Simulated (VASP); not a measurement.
# InMo17S35 (a cell with a defect) in VASP: further runs

The runs below take InMo17S35 (a cell with a defect) through single point, with PBE.

All numbers are computed with VASP 6.6.1; they aren't measurements. Logs are shortened: lines on timing, memory, paths and dates and some standing lists are left out, and cuts for length are marked.

## (1) The cell of the first run

The cell holds a defect, 53 atoms: a = 9.367 Å, b = 9.367 Å, c = 12.083 Å, α = 90.00°, β = 90.00°, γ = 120.00°.

## (2) Single point, PBE

INCAR

```
SYSTEM = InMo17S35
PREC     = Accurate       ! precision mode
ENCUT    = 400            ! plane-wave cutoff, eV
EDIFF    = 1E-6           ! SCF threshold, eV
ISMEAR   = -1             ! smearing method
SIGMA    = 0.01           ! smearing width, eV
LREAL    = Auto         
LASPH    = .True.         ! aspherical terms in the spheres
NELM     = 120            ! most SCF steps
ALGO     = Normal         ! electronic algorithm
ISIF     = 2              ! what is computed and relaxed
LWAVE    = .False.        ! write WAVECAR
LCHARG   = .False.        ! write CHGCAR
GGA      = PE             ! functional
NELECT   = 460.0        
NBANDS   = 262            ! bands
GGA_COMPAT= .False.
```

KPOINTS

```
Automatic mesh
0
Gamma
  1 1 1
  0 0 0
```

POSCAR

```
InMo17S35
1.0
    9.3669868000      0.0000000800      0.0000000000
   -4.6834934700      8.1120484800      0.0000000000
    0.0000000000      0.0000000000     12.0827026900
Mo S In
17 35 1
Direct
    0.2218940689      0.1109222886      0.2507556527
    0.1052812871      0.2174535810      0.7531510320
    0.2221567688      0.4439230105      0.2510638619
    0.0933820320      0.5506353917      0.7568844682
    0.2220469022      0.7769630566      0.2505739053
    0.1095345848      0.8837262264      0.7495501820
    0.5554093552      0.1108869058      0.2502626339
    0.4449745902      0.2185328365      0.7524022757
    0.5550868339      0.4440234750      0.2510434195
    0.5552637904      0.7771785353      0.2508049795
    0.4461301987      0.8967988767      0.7519239059
    0.8895042997      0.1113497942      0.2507096366
    0.7832193278      0.2248168193      0.7518732549
    0.8891704196      0.4437613924      0.2506038655
    0.7826580488      0.5494805595      0.7494342311
    0.8886114938      0.7773714549      0.2510955601
    0.7819585442      0.8928372353      0.7485978288
    0.2208363717      0.1095868675      0.6224719910
    0.1114287062      0.2225881657      0.3807615000
    0.2202577770      0.1069019724      0.8790645829
    0.1115766529      0.2230452635      0.1214301997
    0.1115924413      0.5546669256      0.3804537874
    0.2134898661      0.4443353602      0.8682370384
    0.1116863586      0.5541317957      0.1214911132
    0.2248440999      0.7727585699      0.6219711924
    0.1111157941      0.8885354925      0.3799449608
    0.2235472518      0.7782129258      0.8815541749
    0.1108783654      0.8886932825      0.1220804681
    0.5596125052      0.1145505919      0.6243076730
    0.4442644044      0.2214647717      0.3796190403
    0.5581350635      0.1131343036      0.8815147797
    0.4439185196      0.2218713274      0.1218200959
    0.5675992023      0.4327801989      0.6117759569
    0.4434741809      0.5548460387      0.3808807614
    0.5585115141      0.4428504051      0.8791787130
    0.4438376607      0.5548846232      0.1220534046
    0.5631632656      0.8007881081      0.6107421650
    0.4442851171      0.8888497131      0.3793805176
    0.5574341070      0.7856966056      0.8819962945
    0.4439096553      0.8883214865      0.1218381382
    0.8955823855      0.1191308127      0.6194170453
    0.7773800563      0.2215108727      0.3794059258
    0.8890863743      0.1072074373      0.8808047564
    0.7780645024      0.2217677745      0.1219017001
    0.8950950436      0.4403179958      0.6164557046
    0.7778054889      0.5545360027      0.3797206732
    0.8825391605      0.4417765671      0.8870700765
    0.7773565250      0.5550086330      0.1222776094
    0.8862090294      0.7757269874      0.6214223086
    0.7778168820      0.8891607287      0.3798105538
    0.8853462649      0.7760258022      0.8770108205
    0.7780256898      0.8886322555      0.1221002484
    0.4401836844      0.5534921267      0.7280036781
```

Potentials or basis: VASP PAW PBE potentials, release 64 (Mo_sv, S, In_d).

Launch:

```
> cat potpaw_PBE.64/Mo_sv/POTCAR potpaw_PBE.64/S/POTCAR potpaw_PBE.64/In_d/POTCAR > POTCAR
> mpirun -np 1 vasp_gam > vasp.out
```

OUTCAR:

```text
SYSTEM = InMo17S35
   PREC = Accurate
   ENCUT = 400
   EDIFF = 1E-6
   ISMEAR = -1
   LREAL = Auto
   LASPH = .True.
   NELM = 120
   ISIF = 2
   GGA = PE
   NELECT = 460.0

 ion  position               nearest neighbor table
   1  0.222  0.111  0.251-  28 2.38  32 2.38  30 2.38  26 2.39  21 2.39  19 2.39  12 3.12   3 3.12
                             9 3.12  16 3.12   7 3.12   5 3.13
   2  0.105  0.217  0.753-  23 2.31  43 2.34  41 2.35  20 2.38  18 2.40  17 3.04  13 3.05   6 3.15
                            53 3.16   8 3.18   4 3.18
   3  0.222  0.444  0.251-  24 2.38  36 2.38  21 2.38  22 2.38  19 2.38  34 2.38  12 3.12   1 3.12
                             9 3.12  14 3.12   5 3.12  10 3.12
   4  0.093  0.551  0.757-  23 2.28  47 2.32  45 2.34  27 2.39  25 2.44  15 2.91  13 2.98   6 3.05
                             2 3.18  53 3.25  11 3.27
   5  0.222  0.777  0.251-  40 2.38  38 2.38  28 2.38  24 2.39  26 2.39  22 2.39  14 3.12   3 3.12
                            10 3.12  16 3.13   7 3.13   1 3.13
   6  0.110  0.884  0.750-  49 2.38  51 2.38  18 2.39  27 2.39  20 2.39  25 2.40   4 3.05  11 3.09
                            15 3.10  17 3.11   8 3.14   2 3.15
   7  0.555  0.111  0.250-  32 2.38  40 2.38  44 2.38  42 2.38  30 2.38  38 2.38   9 3.12  14 3.12
                             1 3.12  10 3.13   5 3.13  12 3.13
   8  0.445  0.219  0.752-  29 2.35  31 2.36  35 2.38  20 2.38  18 2.40  33 2.43  11 3.02  15 3.13
                             6 3.14  13 3.14  53 3.17   2 3.18
   9  0.555  0.444  0.251-  48 2.38  30 2.38  36 2.38  46 2.38  32 2.38  34 2.39   3 3.12  10 3.12
[... 50 lines left out ...]
  51  0.885  0.776  0.877-  17 2.37   6 2.38  15 2.40
  52  0.778  0.889  0.122-  16 2.38  12 2.38  10 2.38
  53  0.440  0.553  0.728-  33 2.45  37 2.46  23 2.50  35 2.61  39 2.65   2 3.16   8 3.17  17 3.20
                            11 3.20  15 3.24   4 3.25

  LATTYP: Found a hexagonal cell.
 ALAT       =     9.3669868000
 C/A-ratio  =     1.2899241718

  Lattice vectors:

 A1 = (   9.3669868000,   0.0000000800,   0.0000000000)
 A2 = (  -4.6834934700,   8.1120484800,   0.0000000000)
 A3 = (   0.0000000000,   0.0000000000,  12.0827026900)

Analysis of symmetry for initial positions (statically):
=====================================================================
 Subroutine PRICEL returns:
 Original cell was already a primitive cell.

 Routine SETGRP: Setting up the symmetry group for a
 hexagonal supercell.

 Subroutine GETGRP returns: Found  1 space group operations
 (whereof  1 operations were pure point group operations)
 out of a pool of 24 trial point group operations.

The static configuration has the point symmetry C_1 .

Analysis of symmetry for dynamics (positions and initial velocities):
=====================================================================
 Subroutine PRICEL returns:
[... 198 lines left out ...]
   NELECT =     460.0000    total number of electrons
   NUPDOWN=      -1.0000    fix difference up-down
   EMIN   =  10.00;   EMAX   =-10.00  energy-range for DOS
   EFERMI =   0.00;   METHOD = LEGACY
   ISMEAR =    -1;   SIGMA  =   0.01  broadening in eV -4-tet -1-fermi 0-gaus
   EFERMI_NEDOS =   21; number of points for ismear=-14 and -15
   IALGO  =     38    algorithm
   IMIX   =      4    mixing-type and parameters
     AMIX     =   0.40;   BMIX     =  1.00
     AMIX_MAG =   1.60;   BMIX_MAG =  1.00
  volume/ion in A,a.u.               =      17.32       116.90
  Fermi-wavevector in a.u.,A,eV,Ry     =   1.300257  2.457130 23.002945  1.690669
  Thomas-Fermi vector in A             =   2.431468
   LORBIT       =      0    0 simple, 1 ext, 2 COOP (PROOUT), +10 PAW based schemes
   GGA     = PE    functional components
   LHFCALC =     F    Hartree Fock is set to
   AEXX    =    0.0000 exact exchange contribution
   IVDW    =     0    specifies the selected vdW correction
   LEPSILON=     F    determine dielectric tensor
   LRPA    =     F    only Hartree local field effects (RPA)
 non-spin polarized calculation
  energy-cutoff  :      400.00
  volume of cell :      918.11
 maximum number of plane-waves:      8324
 NGX is ok and might be reduce to    64
   NGX = 31   NGY = 31   NGZ = 39

 number of electron     460.0000023 magnetization

 Free energy of the ion-electron system (eV)
  ---------------------------------------------------
  ext. energy  EPLUGINS =         0.00000000
  ---------------------------------------------------
  free energy    TOTEN  =      -379.20179591 eV

  energy without entropy =     -379.20166885  energy(sigma->0) =     -379.20173238

 E-fermi :   7.9107     XC(G=0): -10.9789

 val. band max:        7.8313026312   @ k =   0.0000   0.0000   0.0000
 cond. band min:       7.9901811556   @ k =   0.0000   0.0000   0.0000
 fundamental gap:      0.1588785244
 Fermi energy:         7.9107344019

 k-point     1 :       0.0000    0.0000    0.0000
  band No.  band energies     occupation
      1     -53.5777      2.00000
      2     -53.5119      2.00000
      3     -53.4384      2.00000
      4     -53.4163      2.00000
      5     -53.4032      2.00000
      6     -53.4028      2.00000
[... 234 lines left out ...]
    241       9.4564      0.00000
    242       9.4938      0.00000
 [bands above 242 left out]

------------------------ aborting loop because EDIFF is reached ----------------------------------------

  FORCE on cell =-STRESS in cart. coord.  units (eV):
  Direction    XX          YY          ZZ          XY          YZ          ZX
  --------------------------------------------------------------------------------------
  -------------------------------------------------------------------------------------
  Total       39.7419691     39.7332466     15.8004249     -0.9754439      0.0695325     -0.4568538
  in kB       69.3530279     69.3378065     27.5730502     -1.7022304      0.1213400     -0.7972478
  external PRESSURE =      55.4212949 kB  Pullay stress =       0.0000000 kB

 VOLUME and BASIS-vectors are now :
 -----------------------------------------------------------------------------
  energy-cutoff  :      400.00
  volume of cell :      918.11
      direct lattice vectors                 reciprocal lattice vectors
     9.366986800  0.000000080  0.000000000     0.106757917  0.061636713  0.000000000
    -4.683493470  8.112048480  0.000000000    -0.000000001  0.123273424  0.000000000
     0.000000000  0.000000000 12.082702690     0.000000000  0.000000000  0.082762940

 POSITION                                       TOTAL-FORCE (eV/Angst)
 -----------------------------------------------------------------------------------
      1.55898      0.89981      3.02981         0.005798     -0.003504     -0.017890
     -0.03227      1.76399      9.10010        -0.024631      0.330261      0.029777
      0.00183      3.60113      3.03353         0.002981      0.002021     -0.013240
     -1.70419      4.46678      9.14521         0.174732     -0.193771      0.057301
     -1.55899      6.30276      3.02761         0.001697      0.006255     -0.019843
     -3.11292      7.16883      9.05659         0.078799     -0.002680     -0.040072
[... 45 lines left out ...]
      3.12585      7.20863      1.47530        -0.000036      0.001597     -0.002941
      1.53092      4.48996      8.79625        -0.369212     -0.206216     -0.278144
 -----------------------------------------------------------------------------------
    total drift:                               -0.000607      0.002312     -0.000277

  FREE ENERGIE OF THE ION-ELECTRON SYSTEM (eV)
  ---------------------------------------------------
  free  energy   TOTEN  =      -379.2017959136 eV

  energy  without entropy=     -379.2016688461  energy(sigma->0) =     -379.20173238
```

It took 14 min on 1 thread of Intel Xeon 8259CL, shared host; peak memory 0.67 GiB.

What came out:

| Property | Result |
| --- | --- |
| Free energy | -379.2018 eV |
| Largest force | 1.218 eV/Å |

Forces on the atoms (eV/Å):
```
Mo   0.006 -0.004 -0.018
Mo  -0.025  0.330  0.030
Mo   0.003  0.002 -0.013
Mo   0.175 -0.194  0.057
Mo   0.002  0.006 -0.020
Mo   0.079 -0.003 -0.040
Mo  -0.012 -0.007 -0.023
Mo   0.000  0.047  0.008
Mo  -0.007  0.010 -0.014
Mo   0.005 -0.006 -0.016
Mo   0.035 -0.001  0.004
Mo  -0.002 -0.002 -0.019
Mo  -0.008 -0.008 -0.011
Mo  -0.002 -0.002 -0.019
Mo  -0.006  0.091 -0.036
Mo  -0.003 -0.001 -0.014
Mo   0.088 -0.099 -0.044
S   -0.058  0.034  0.039
S   -0.006  0.005 -0.023
S   -0.041  0.020 -0.070
S   -0.007  0.006 -0.005
S    0.001 -0.009 -0.025
S   -0.037  0.014  1.218
S    0.004 -0.011 -0.005
S    0.052 -0.093  0.042
S    0.007  0.005 -0.030
S    0.027 -0.048 -0.049
S    0.005  0.006 -0.001
S   -0.031  0.014  0.038
S    0.002 -0.003 -0.029
S   -0.034 -0.005 -0.028
S   -0.003  0.001 -0.010
S    0.054  0.050 -0.023
S   -0.005 -0.003 -0.022
S   -0.078  0.121 -0.139
S   -0.001 -0.002  0.002
S    0.035  0.008 -0.038
S    0.000  0.006 -0.033
S    0.033 -0.110 -0.101
S   -0.001  0.000 -0.009
S    0.030  0.019  0.076
S   -0.006 -0.005 -0.027
S    0.023 -0.079 -0.124
S   -0.001 -0.004 -0.011
S    0.027 -0.002  0.050
S    0.004 -0.005 -0.030
S   -0.089  0.011 -0.059
S   -0.003 -0.001 -0.001
S    0.079  0.045 -0.048
S   -0.004  0.006 -0.031
S    0.066  0.051 -0.026
S    0.000  0.002 -0.003
In  -0.369 -0.206 -0.278
```

Caveat: the k points lie up to 0.77 Å⁻¹ apart; the cell carries a net charge on a neutralising background, which shifts energy and pressure; the cell is charged against a uniform background, so pressure and absolute levels hang on convention; spin-orbit coupling is left out, which moves the levels of the heavy elements.

(Continued in part 2 of 2.)
